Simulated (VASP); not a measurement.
Wanted: the native input for a VASP 6.6.1 run.

```
Task                               : single point
Functional                         : HSE06
Potentials or basis                : VASP PAW PBE potentials, release 64 (Be, S)
Cutoff                             : 520 eV
k mesh                             : 6 × 6 × 6
Occupations                        : gaussian, width 0.01 eV
Spin                               : no spin polarisation
Dipole correction                  : no
Grid for exact exchange (PRECFOCK) : Normal
Further INCAR settings             : ALGO = Normal; EDIFF = 1e-07; NBANDS = 11
Share of exact exchange            : 0.25
Screening parameter                : 0.2079 1/Å
```

BeS:

```
Be S
1.0
     0.00000    2.56527    2.32728
     2.56527    0.00000    2.32728
     2.56527    2.56527    0.00000
Be S
1 1
Direct
  0.00000 0.00000 0.00000
  0.25000 0.25000 0.25000
```

This cell differs from its parent crystal: epitaxial xy strain +5.4%.

The input as run:

POSCAR

```
BeS
1.0
    0.0000000000      2.5652719055      2.3272799921
    2.5652719055      0.0000000000      2.3272799921
    2.5652719055      2.5652719055      0.0000000000
Be S
1 1
Direct
    0.0000000000      0.0000000000      0.0000000000
    0.2500000000      0.2500000000      0.2500000000
```

INCAR.step1

```
SYSTEM = BeS
PREC     = Accurate       ! precision mode
ENCUT    = 520            ! plane-wave cutoff, eV
EDIFF    = 1E-5           ! SCF threshold, eV
ISMEAR   = 0              ! smearing method
SIGMA    = 0.01           ! smearing width, eV
LREAL    = .False.        ! projectors in reciprocal space
LASPH    = .True.         ! aspherical terms in the spheres
NELM     = 80             ! most SCF steps
ALGO     = Normal         ! electronic algorithm
ISIF     = 2              ! what is computed and relaxed
LWAVE    = .True.         ! write WAVECAR
GGA      = PE             ! functional
NBANDS   = 11             ! bands
```

INCAR.step2

```
SYSTEM = BeS
PREC     = Accurate       ! precision mode
ENCUT    = 520            ! plane-wave cutoff, eV
EDIFF    = 1E-7           ! SCF threshold, eV
ISMEAR   = 0              ! smearing method
SIGMA    = 0.01           ! smearing width, eV
LREAL    = .False.        ! projectors in reciprocal space
LASPH    = .True.         ! aspherical terms in the spheres
NELM     = 80             ! most SCF steps
ALGO     = Normal         ! electronic algorithm
ISIF     = 2              ! what is computed and relaxed
LWAVE    = .False.        ! write WAVECAR
LCHARG   = .True.         ! write CHGCAR
GGA      = PE             ! functional
LHFCALC  = .True.         ! exact exchange
HFSCREEN = 0.2079         ! screening, 1/A
PRECFOCK = Normal       
LELF     = .True.         ! ELF
LVHAR    = .True.       
ISTART   = 1            
NBANDS   = 11             ! bands
```

KPOINTS

```
Automatic mesh
0
Gamma
  6 6 6
  0 0 0
```

Potentials or basis: VASP PAW PBE potentials, release 64 (Be, S).

Launch:

```bash
$ cat potpaw_PBE.64/Be/POTCAR potpaw_PBE.64/S/POTCAR > POTCAR
$ cp INCAR.step1 INCAR
$ mpirun -np 1 vasp_std > vasp.out
$ cp INCAR.step2 INCAR
$ mpirun -np 1 vasp_std > vasp.out
```

Results of the run:

```yaml
Pressure: -6.2 GPa
Band_gap_on_the_k_mesh: 3.51 eV (least direct gap 6.12 eV)
```

Caveat: the cell differs from its parent crystal (epitaxial xy strain +5.4%); the stress differs along the axes, from -9 to -1 GPa; the PAW data sets were made with another functional, which shifts forces and pressure a little.

Run time: 28 min on 1 thread of Intel(R) Xeon(R) Platinum 8259CL CPU @ 2.50GHz (Skylake/Cascade Lake), with other jobs on the host, peak memory 0.27 GiB.
